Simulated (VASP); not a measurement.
# CoSn3 (Fm-3m) in VASP: a series of runs

CoSn3 is run at these levels: PBEsol, r2SCAN; tasks: single point.

Everything below comes from runs of VASP 6.6.1. Logs are shortened: lines on timing, memory, paths and dates and some standing lists are left out, and cuts for length are marked.

### 1 The cell of the first run

The structure is cubic, space group Fm-3m (No. 225). The conventional cell has a = 6.959 Å, b = 6.959 Å, c = 6.959 Å, α = 90.00°, β = 90.00°, γ = 90.00°. Within 4.0 Å of Sn (site symmetry -43m) lie 10 Sn at 3.01 to 3.48 Å and 4 Co at 3.01 Å. Within 4.0 Å of Sn (site symmetry m-3m) lie 8 Sn at 3.01 Å and 6 Co at 3.48 Å. Co (site symmetry m-3m) has 14 Sn at 3.01 to 3.48 Å within 4.0 Å.

### 2 Single point, PBEsol, collinear spin, ferromagnetic start

INCAR

```
SYSTEM = CoSn3
PREC = Accurate ; ENCUT = 520
EDIFF = 1E-6 ; ISMEAR = 0
SIGMA = 0.1 ; LREAL = .FALSE.
LASPH = .TRUE. ; NELM = 150
ALGO = Fast ; ISIF = 2
LWAVE = .FALSE. ; LCHARG = .FALSE.
ISPIN = 2 ; MAGMOM = 0 0 0 2
LORBIT = 11 ; LMAXMIX = 4
GGA = PS ; NBANDS = 38
```

KPOINTS

```
regular mesh
0
G
  10 10 10
  0 0 0
```

POSCAR

```
CoSn3
1.0
    0.0000000000      3.4793051165      3.4793051165
    3.4793051165      0.0000000000      3.4793051165
    3.4793051165      3.4793051165      0.0000000000
Sn Co
3 1
Direct
    0.2500000000      0.2500000000      0.2500000000
    0.7500000000      0.7500000000      0.7500000000
    0.5000000000      0.5000000000      0.5000000000
    0.0000000000      0.0000000000      0.0000000000
```

Potentials or basis: VASP PAW PBE potentials, release 64 (Sn_d, Co).

On the command line:

```bash
$ cat potpaw_PBE.64/Sn_d/POTCAR potpaw_PBE.64/Co/POTCAR > POTCAR
$ mpirun -np 1 vasp_std > vasp.out
```

OUTCAR:

```text
SYSTEM = CoSn3
   PREC = Accurate
   ENCUT = 520
   EDIFF = 1E-6
   ISMEAR = 0
   LREAL = .FALSE.
   LASPH = .TRUE.
   NELM = 150
   ISIF = 2
   ISPIN = 2
   LORBIT = 11
   GGA = PS

 ion  position               nearest neighbor table
   1  0.250  0.250  0.250-   4 3.01   4 3.01   4 3.01   3 3.01   4 3.01   3 3.01   3 3.01   3 3.01
                             2 3.48   2 3.48   2 3.48   2 3.48   2 3.48   2 3.48
   2  0.750  0.750  0.750-   3 3.01   3 3.01   3 3.01   3 3.01   4 3.01   4 3.01   4 3.01   4 3.01
                             1 3.48   1 3.48   1 3.48   1 3.48   1 3.48   1 3.48
   3  0.500  0.500  0.500-   1 3.01   1 3.01   1 3.01   1 3.01   2 3.01   2 3.01   2 3.01   2 3.01

   4  0.000  0.000  0.000-   2 3.01   2 3.01   2 3.01   1 3.01   2 3.01   1 3.01   1 3.01   1 3.01

  LATTYP: Found a face centered cubic cell.
 ALAT       =     6.9586102330

  Lattice vectors:

 A1 = (   0.0000000000,   3.4793051165,   3.4793051165)
 A2 = (   3.4793051165,   0.0000000000,   3.4793051165)
 A3 = (   3.4793051165,   3.4793051165,   0.0000000000)

Analysis of symmetry for initial positions (statically):
=====================================================================
 Subroutine PRICEL returns:
 Original cell was already a primitive cell.

 Routine SETGRP: Setting up the symmetry group for a
 face centered cubic supercell.

 Subroutine GETGRP returns: Found 48 space group operations
 (whereof 48 operations were pure point group operations)
 out of a pool of 48 trial point group operations.

The static configuration has the point symmetry O_h .

Analysis of symmetry for dynamics (positions and initial velocities):
=====================================================================
 Subroutine PRICEL returns:
 Original cell was already a primitive cell.

 Routine SETGRP: Setting up the symmetry group for a
 face centered cubic supercell.

 Subroutine GETGRP returns: Found 48 space group operations
 (whereof 48 operations were pure point group operations)
 out of a pool of 48 trial point group operations.

The dynamic configuration has the point symmetry O_h .

Analysis of structural, dynamic, and magnetic symmetry:
=====================================================================
 Subroutine PRICEL returns:
 Original cell was already a primitive cell.

 Routine SETGRP: Setting up the symmetry group for a
 face centered cubic supercell.

 Subroutine GETGRP returns: Found 48 space group operations
 (whereof 48 operations were pure point group operations)
 out of a pool of 48 trial point group operations.

The overall configuration has the point symmetry O_h .

 Subroutine INISYM returns: Found 48 space group operations
 (whereof 48 operations are pure point group operations),
 and found     1 'primitive' translations

----------------------------------------------------------------------------------------

                                     Primitive cell

  volume of cell :      84.2379

  direct lattice vectors                    reciprocal lattice vectors
     0.000000000  3.479305116  3.479305116    -0.143706856  0.143706856  0.143706856
     3.479305116  0.000000000  3.479305116     0.143706856 -0.143706856  0.143706856
     3.479305116  3.479305116  0.000000000     0.143706856  0.143706856 -0.143706856

  length of vectors
     4.920480483  4.920480483  4.920480483     0.248907576  0.248907576  0.248907576

  position of ions in fractional coordinates (direct lattice)
     0.250000000  0.250000000  0.250000000
     0.750000000  0.750000000  0.750000000
     0.500000000  0.500000000  0.500000000
     0.000000000  0.000000000  0.000000000

  ion indices of the primitive-cell ions
   primitive index   ion index
                 1           1
                 2           2
                 3           3
                 4           4

----------------------------------------------------------------------------------------

 KPOINTS: regular mesh

Automatic generation of k-mesh.
 Grid dimensions read from file:
 generate k-points for:   10   10   10

 Generating k-lattice:

  Cartesian coordinates                     Fractional coordinates (reciprocal lattice)
    -0.014370686  0.014370686  0.014370686     0.100000000  0.000000000  0.000000000
     0.014370686 -0.014370686  0.014370686     0.000000000  0.100000000  0.000000000
     0.014370686  0.014370686 -0.014370686     0.000000000  0.000000000  0.100000000

  Length of vectors
     0.024890758  0.024890758  0.024890758

  Shift w.r.t. Gamma in fractional coordinates (k-lattice)
     0.000000000  0.000000000  0.000000000

 Subroutine IBZKPT returns following result:
 ===========================================

 Found     47 irreducible k-points:

 Following reciprocal coordinates:
            Coordinates               Weight
  0.000000  0.000000  0.000000      1.000000
  0.100000  0.000000  0.000000      8.000000
  0.200000  0.000000  0.000000      8.000000
  0.300000  0.000000  0.000000      8.000000
  0.400000  0.000000  0.000000      8.000000
  0.500000  0.000000  0.000000      4.000000
[... 16 lines left out ...]
  0.300000  0.300000  0.000000      6.000000
  0.400000  0.300000  0.000000     24.000000
 [... further k-points ...]
   k-points           NKPTS =     47   k-points in BZ     NKDIM =     47   number of bands    NBANDS=     38
   number of dos      NEDOS =    301   number of ions     NIONS =      4
   total plane-waves  NPLWV =  64000
   dimension x,y,z NGX =    40 NGY =   40 NGZ =   40
   dimension x,y,z NGXF=    80 NGYF=   80 NGZF=   80
   ions per type =               3   1
   NGX,Y,Z   is equivalent  to a cutoff of  13.51, 13.51, 13.51 a.u.
   NGXF,Y,Z  is equivalent  to a cutoff of  27.03, 27.03, 27.03 a.u.
 SYSTEM =  CoSn3
   PREC   = accura    normal or accurate (medium, high low for compatibility)
   ISTART =      0    job   : 0-new  1-cont  2-samecut
   ICHARG =      2    charge: 1-file 2-atom 10-const
   ISPIN  =      2    spin polarized calculation?
   LNONCOLLINEAR =      F non collinear calculations
   LSORBIT =      F    spin-orbit coupling
   LASPH  =      T    aspherical Exc in radial PAW
   ENCUT  =  520.0 eV  38.22 Ry    6.18 a.u.   9.15  9.15  9.15*2*pi/ulx,y,z
   NELM   =    150;   NELMIN=  2; NELMDL= -5     # of ELM steps
   EDIFF  = 0.1E-05   stopping-criterion for ELM
   LREAL  =      F    real-space projection
   EDIFFG = 0.1E-04   stopping-criterion for IOM
   NSW    =      0    number of steps for IOM
   IBRION =     -1    ionic relax: 0-MD 1-quasi-New 2-CG
   NFREE  =      0    steps in history (QN), initial steepest desc. (CG)
   ISIF   =      2    stress and relaxation
   ISYM   =      2    0-nonsym 1-usesym 2-fastsym
   POTIM  = 0.5000    time-step for ionic-motion
   TEBEG  =    0.0;   TEEND  =   0.0 temperature during run
   PSTRESS=    0.0 pullay stress
   NELECT =      51.0000    total number of electrons
   NUPDOWN=      -1.0000    fix difference up-down
   EMIN   =  10.00;   EMAX   =-10.00  energy-range for DOS
   EFERMI =   0.00;   METHOD = LEGACY
   ISMEAR =     0;   SIGMA  =   0.10  broadening in eV -4-tet -1-fermi 0-gaus
   EFERMI_NEDOS =   21; number of points for ismear=-14 and -15
   IALGO  =     68    algorithm
   IMIX   =      4    mixing-type and parameters
     AMIX     =   0.40;   BMIX     =  1.00
     AMIX_MAG =   1.60;   BMIX_MAG =  1.00
  volume/ion in A,a.u.               =      21.06       142.12
  Fermi-wavevector in a.u.,A,eV,Ry     =   1.384934  2.617146 26.096544  1.918042
  Thomas-Fermi vector in A             =   2.509391
   LORBIT       =     11    0 simple, 1 ext, 2 COOP (PROOUT), +10 PAW based schemes
   GGA     = PS    functional components
   LHFCALC =     F    Hartree Fock is set to
   AEXX    =    0.0000 exact exchange contribution
   IVDW    =     0    specifies the selected vdW correction
   LEPSILON=     F    determine dielectric tensor
   LRPA    =     F    only Hartree local field effects (RPA)
 spin polarized calculation
 RMM-DIIS sequential band-by-band and
 Gauss-broadening in eV      SIGMA  =   0.10
  energy-cutoff  :      520.00
  volume of cell :       84.24
 maximum number of plane-waves:      2288
 NGX is ok and might be reduce to    40
   NGX = 19   NGY = 19   NGZ = 19

 number of electron      50.9999987 magnetization       0.7631246

 Free energy of the ion-electron system (eV)
  ---------------------------------------------------
  ext. energy  EPLUGINS =         0.00000000
  ---------------------------------------------------
  free energy    TOTEN  =       -18.80041624 eV

  energy without entropy =      -18.78743760  energy(sigma->0) =      -18.79392692

 E-fermi :   9.2872     XC(G=0): -11.3734

 val. band max:        9.2805797454   @ k =   0.3000   0.0000   0.0000
 cond. band min:       9.2911546106   @ k =  -0.3000   0.2000   0.0000
 fundamental gap:      0.0105748653
 Fermi energy:         9.2872124175

 spin component 1

 k-point     1 :       0.0000    0.0000    0.0000
  band No.  band energies     occupation
      1     -12.3219      1.00000
      2     -12.3219      1.00000
      3     -12.3219      1.00000
      4     -12.2907      1.00000
      5     -12.2907      1.00000
      6     -12.0669      1.00000
[... 29 lines left out ...]
     36      22.0263      0.00000
     37      22.0356      0.00000

 k-point     2 :       0.1000    0.0000    0.0000
  band No.  band energies     occupation
      1     -12.3251      1.00000
      2     -12.3251      1.00000
      3     -12.3232      1.00000
      4     -12.2861      1.00000
      5     -12.2861      1.00000
      6     -12.0636      1.00000
[... 29 lines left out ...]
     36      20.9582      0.00000
     37      21.4213      0.00000
[... 838 lines left out ...]
     36      17.5408      0.00000
     37      17.7238      0.00000

 k-point    24 :       0.4000    0.3000    0.0000
  band No.  band energies     occupation
      1     -12.3593      1.00000
      2     -12.3572      1.00000
      3     -12.3033      1.00000
      4     -12.2541      1.00000
      5     -12.2293      1.00000
      6     -12.0634      1.00000
[... 29 lines left out ...]
     36      16.8952      0.00000
     37      18.0347      0.00000

 [... further k-points ...]

 spin component 2

 k-point     1 :       0.0000    0.0000    0.0000
  band No.  band energies     occupation
      1     -12.3241      1.00000
      2     -12.3241      1.00000
      3     -12.3241      1.00000
      4     -12.2961      1.00000
      5     -12.2961      1.00000
      6     -12.0724      1.00000
[... 29 lines left out ...]
     36      22.0460      0.00000
     37      22.0524      0.00000

 k-point     2 :       0.1000    0.0000    0.0000
  band No.  band energies     occupation
      1     -12.3274      1.00000
      2     -12.3274      1.00000
      3     -12.3255      1.00000
      4     -12.2914      1.00000
      5     -12.2914      1.00000
      6     -12.0691      1.00000
[... 29 lines left out ...]
     36      20.9774      0.00000
     37      21.4232      0.00000
[... 838 lines left out ...]
     36      17.5460      0.00000
     37      17.7178      0.00000

 k-point    24 :       0.4000    0.3000    0.0000
  band No.  band energies     occupation
      1     -12.3619      1.00000
      2     -12.3598      1.00000
      3     -12.3057      1.00000
      4     -12.2593      1.00000
      5     -12.2343      1.00000
      6     -12.0688      1.00000
[... 29 lines left out ...]
     36      16.9191      0.00000
     37      18.0353      0.00000

 [... further k-points ...]

 [bands above 37 left out]

------------------------ aborting loop because EDIFF is reached ----------------------------------------

  FORCE on cell =-STRESS in cart. coord.  units (eV):
  Direction    XX          YY          ZZ          XY          YZ          ZX
  --------------------------------------------------------------------------------------
  -------------------------------------------------------------------------------------
  Total       -0.0435793     -0.0435793     -0.0435793     -0.0000000      0.0000000      0.0000000
  in kB       -0.8288642     -0.8288642     -0.8288642     -0.0000000      0.0000000      0.0000000
  external PRESSURE =      -0.8288642 kB  Pullay stress =       0.0000000 kB

 VOLUME and BASIS-vectors are now :
 -----------------------------------------------------------------------------
  energy-cutoff  :      520.00
  volume of cell :       84.24
      direct lattice vectors                 reciprocal lattice vectors
     0.000000000  3.479305116  3.479305116    -0.143706856  0.143706856  0.143706856
     3.479305116  0.000000000  3.479305116     0.143706856 -0.143706856  0.143706856
     3.479305116  3.479305116  0.000000000     0.143706856  0.143706856 -0.143706856

 POSITION                                       TOTAL-FORCE (eV/Angst)
 -----------------------------------------------------------------------------------
      1.73965      1.73965      1.73965        -0.000000      0.000000     -0.000000
      5.21896      5.21896      5.21896         0.000000     -0.000000      0.000000
      3.47931      3.47931      3.47931        -0.000000      0.000000     -0.000000
      0.00000      0.00000      0.00000        -0.000000      0.000000     -0.000000
 -----------------------------------------------------------------------------------
    total drift:                               -0.000000     -0.000000      0.000000

  FREE ENERGIE OF THE ION-ELECTRON SYSTEM (eV)
  ---------------------------------------------------
  free  energy   TOTEN  =       -18.8004162379 eV

  energy  without entropy=      -18.7874376023  energy(sigma->0) =      -18.79392692

 total charge

# of ion       s       p       d       tot
------------------------------------------
    1        1.248   0.994  10.013  12.255
    2        1.248   0.994  10.013  12.255
    3        1.296   0.985  10.028  12.309
    4        0.330   0.211   7.358   7.900
--------------------------------------------------
tot          4.123   3.183  37.412  44.719

 magnetization (x)

# of ion       s       p       d       tot
------------------------------------------
    1        0.012  -0.039  -0.005  -0.031
    2        0.012  -0.039  -0.005  -0.031
    3       -0.009   0.009  -0.006  -0.006
    4        0.000  -0.006   0.964   0.959
--------------------------------------------------
tot          0.016  -0.073   0.948   0.890
```

Wall time 6.5 min (1 thread of Intel Xeon Platinum 8259CL at 2.50GHz (Skylake/Cascade Lake), shared host); peak memory 0.42 GiB.

What came out:

| Property | Result |
| --- | --- |
| Free energy | -18.8004 eV |
| Pressure | -0.1 GPa |
| Net moment | 0.76 μB per cell |
| Site moments | Sn -0.03, -0.01 (each value once); Co +0.96 μB |
| Valence electrons inside the program's atomic spheres | Sn 12.26, 12.31 (each value once); Co 7.90 |

Levels at points of the mesh, in eV from the Fermi level:
Spin up:
```tsv
k point	band 22	band 23	band 24	band 25	band 26	band 27	band 28	band 29	band 30	band 31
(0.00, 0.00, 0.00)	-1.30	-1.30	-1.01	-1.01	-1.01	0.53	0.53	0.53	1.78	1.78
(0.50, 0.00, 0.00)	-1.37	-1.37	-1.02	-1.02	-0.24	-0.24	-0.15	3.60	4.00	5.15
(0.50, 0.50, 0.00)	-1.43	-1.43	-1.21	-0.94	-0.69	4.19	4.19	4.36	5.04	5.04
```
Spin down:
| k point | band 23 | band 24 | band 25 | band 26 | band 27 | band 28 |
| --- | --- | --- | --- | --- | --- | --- |
| (0.00, 0.00, 0.00) | -1.03 | -1.03 | -0.56 | -0.56 | 1.18 | 1.18 |
| (0.50, 0.00, 0.00) | -1.08 | -0.56 | -0.56 | 0.50 | 0.50 | 0.53 |
| (0.50, 0.50, 0.00) | -0.58 | -0.43 | -0.13 | 0.25 | 4.24 | 4.24 |

Caveat: the PAW data sets were made with another functional, which shifts forces and pressure a little; spin-orbit coupling is left out, which moves the levels of the heavy elements.

### 3 Single point, r2SCAN

POSCAR is that of step 2.

INCAR.step1

```
  ALGO = Normal
  EDIFF = 1E-4
  ENCUT = 520
  GGA = PE
  ISMEAR = 0
  LASPH = T
  LCHARG = F
  LREAL = F
  LWAVE = T
  NBANDS = 34
  NELM = 80
  PREC = Accurate
  SIGMA = 0.1
```

INCAR.step2

```
  ALGO = Normal
  EDIFF = 1E-6
  ENCUT = 520
  ISIF = 2
  ISMEAR = 0
  ISTART = 1
  LASPH = T
  LCHARG = F
  LMIXTAU = T
  LREAL = F
  LWAVE = F
  METAGGA = R2SCAN
  NBANDS = 34
  NELM = 80
  PREC = Accurate
  SIGMA = 0.1
```

KPOINTS

```
k-points
0
Gamma
  10 10 10
```

Potentials or basis: VASP PAW PBE potentials, release 64 (Sn_d, Co).

On the command line:

```bash
$ cat potpaw_PBE.64/Sn_d/POTCAR potpaw_PBE.64/Co/POTCAR > POTCAR
$ cp INCAR.step1 INCAR
$ mpirun -np 1 vasp_std > vasp.out
$ cp INCAR.step2 INCAR
$ mpirun -np 1 vasp_std > vasp.out
```

Wall time 4.3 min (1 thread of Intel Xeon 6975P-C (Granite Rapids), shared host); peak memory 0.32 GiB.

It converged, with:

* Free energy: -84.6480 eV
* Pressure: 1.0 GPa
* Band gap on the k mesh: zero (an odd number of electrons rules out a gap without spin polarisation)

Levels at points of the mesh, in eV from the Fermi level:
```
           k point  band 23  band 24  band 25  band 26  band 27  band 28  band 29  band 30
(0.00, 0.00, 0.00)    -1.18    -1.18    -0.99    -0.99     0.88     0.88     0.88     1.78
(0.50, 0.00, 0.00)    -1.21    -0.97    -0.97     0.10     0.10     0.28     3.82     4.29
(0.50, 0.50, 0.00)    -0.98    -0.88    -0.57    -0.14     4.36     4.36     4.65     5.23
```

Caveat: the PAW data sets were made with another functional, which shifts forces and pressure a little; spin-orbit coupling is left out, which moves the levels of the heavy elements; the run has no spin polarisation.
